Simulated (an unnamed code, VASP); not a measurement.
# Two plane-wave programs on SnO

```
CELL_PARAMETERS angstrom
3.82017 0.00000 0.00000
0.00000 3.82017 0.00000
0.00000 0.00000 22.22607
ATOMIC_POSITIONS crystal
Sn 0.50000 0.00000 0.20246
Sn 0.00000 0.50000 0.30878
Sn 0.25000 0.75000 0.54724
Sn 0.75000 0.25000 0.65356
O 0.00000 0.00000 0.25562
O 0.50000 0.50000 0.25562
O 0.75000 0.75000 0.60040
O 0.25000 0.25000 0.60040
```

Alike in both runs: task single point; functional PBE; dispersion D3(BJ); k mesh 7 × 7 × 1; occupations gaussian, width 0.05 eV; no spin polarisation.

|  | VASP | unnamed code |
| --- | --- | --- |
| version | VASP 6.6.1 | unnamed code |
| potentials or method | VASP PAW PBE potentials, release 64 (Sn_d, O) | scalar-relativistic, plane waves, PAW |
| plane-wave cutoff (eV) | 520 | 420 |
| valence electrons in the cell | 80 | 80 |

VASP gave:

```
gap on the k mesh at the Fermi level (eV) : 2.75
least direct gap on the mesh (eV)         : 2.78
rms of the force components (eV/Å)        : 0.047
```

Question: What did the unnamed code give for the same quantities?

Answer: gap on the k mesh at the Fermi level (eV): 2.80; least direct gap on the mesh (eV): 2.82; rms of the force components (eV/Å): 0.011.

Run times:

|  | VASP | unnamed code |
| --- | --- | --- |
| wall time | not given | 5.5 s |
| run on | 1 core | 2 threads |
| processor | virtual AMD Turin | AMD EPYC 9R45 (Zen 5) |
| launch command | `mpirun -np 1 vasp_std > vasp.out` | `dft run input.yaml --threads 2 --pin off --max-ram 6144MiB --backend cpu --events-out ev --progress --plain --runs-dir out` |

Each time is that of a single run on a host shared with other jobs, which can slow it. A run may also have computed things that aren't shown. The unnamed code was a development build. These times show the scale of the cost.
